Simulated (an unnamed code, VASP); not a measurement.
# One calculation of Hf4Te, two programs

```
Hf Te
1.0
    -3.06840    3.06840    3.06840
     3.06840   -3.06840    3.06840
     3.06840    3.06840   -3.06840
Hf Te
4 1
Direct
  0.00000 0.00000 0.50000
  0.00000 0.50000 0.00000
  0.50000 0.00000 0.00000
  0.50000 0.50000 0.50000
  0.00000 0.00000 0.00000
```

Change from the starting cell: species swapped into the CrGa4 type (Im-3m, No. 229).

Alike in both runs: task relaxation of cell and atoms; functional PBE; k mesh 4 × 4 × 4; occupations gaussian, width 0.1 eV; no spin polarisation.

|  | VASP | unnamed code |
| --- | --- | --- |
| version | VASP 6.6.1 | unnamed code |
| potentials or method | VASP PAW PBE potentials, release 64 (Hf_pv, Te), cutoff 600 eV | scalar-relativistic, plane waves, PAW |
| valence electrons in the cell | 46 | 120 |

The unnamed code gave:

```
gap on the k mesh at the Fermi level, each at its own relaxed structure (eV) : none
relaxed volume (Å³/atom)                                                     : 26.87
relaxed cell length with the largest relative difference (Å)                 : 5.588
```

Q: Estimate VASP's values.

A: gap on the k mesh at the Fermi level, each at its own relaxed structure (eV): none; relaxed volume (Å³/atom): 26.88; relaxed cell length with the largest relative difference (Å): 5.589.

A gap of «none» marks a metal or a gap that the smearing closes. VASP's potentials hold 46 valence electrons a cell and the unnamed code's 120, so a difference there can come from the potentials and not from the codes.

The k mesh is coarse, so the values compare programs but aren't converged. Neither program's run includes spin-orbit coupling. Noted on VASP's run: the volume moved by over 15 %.

Run times:

- unnamed code: 22 s of wall time on 1 thread of an Arm Neoverse V2, started by `dft run input.yaml --threads 1 --pin off --max-ram 2560MiB --backend cpu --events-out ev --progress --plain --runs-dir out`.

Each time is that of a single run on a shared host, so it is rough. The unnamed code's time covers its whole relaxation, of 4 steps. The unnamed code was a development build.
